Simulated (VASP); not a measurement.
A run of VASP 6.6.1:

File POSCAR:

```
Ca2BCl2
1.0
    3.7034630000      0.0187850000      0.0239050000
    0.0187850000      3.7078510000      0.0738810000
    0.0490180000      0.1514970000      7.7448060000
Ca B Cl
2 1 2
Direct
    0.9934520000      0.4984460000      0.1405360000
    0.5035830000      0.9931130000      0.8577160000
    0.9787930000      0.0105260000      0.9981430000
    0.9889860000      0.5083170000      0.6735020000
    0.5009240000      0.9871450000      0.3358840000
```

INCAR.step1

```
SYSTEM = Ca2BCl2
PREC = Accurate
ENCUT = 460
ISMEAR = -1
SIGMA = 0.1
LREAL = .FALSE.
LASPH = .TRUE.
NELM = 120
NBANDS = 26
GGA = PE
ALGO = Normal
EDIFF = 1E-5
LWAVE = .TRUE.
LCHARG = .FALSE.
GGA_COMPAT = .FALSE.
```

INCAR.step2

```
SYSTEM = Ca2BCl2
PREC = Accurate
ENCUT = 460
EDIFF = 1E-6
ISMEAR = -1
SIGMA = 0.1
LREAL = .FALSE.
LASPH = .TRUE.
NELM = 120
ALGO = Normal
ISIF = 2
LWAVE = .FALSE.
LCHARG = .TRUE.
METAGGA = R2SCAN
LMIXTAU = .TRUE.
LELF = .TRUE.
LVHAR = .TRUE.
NBANDS = 26
ISTART = 1
GGA_COMPAT = .FALSE.
```

KPOINTS

```
Automatic mesh
0
Gamma
  5 5 3
  0 0.5 0
```

Potentials or basis: VASP PAW PBE potentials, release 64 (Ca_sv, B, Cl).

Launch:

```bash
$ cat potpaw_PBE.64/Ca_sv/POTCAR potpaw_PBE.64/B/POTCAR potpaw_PBE.64/Cl/POTCAR > POTCAR
$ cp INCAR.step1 INCAR
$ mpirun -np 1 vasp_std > vasp.out
$ cp INCAR.step2 INCAR
$ mpirun -np 1 vasp_std > vasp.out
```

Hardware: 1 thread of Intel Xeon 8481C (shared host).

Task: How long does it take, and how much memory?

Result: Wall time 4.7 min on 1 thread of Intel Xeon 8481C, on a shared host, peak memory 0.25 GiB. Counts: k points 38.
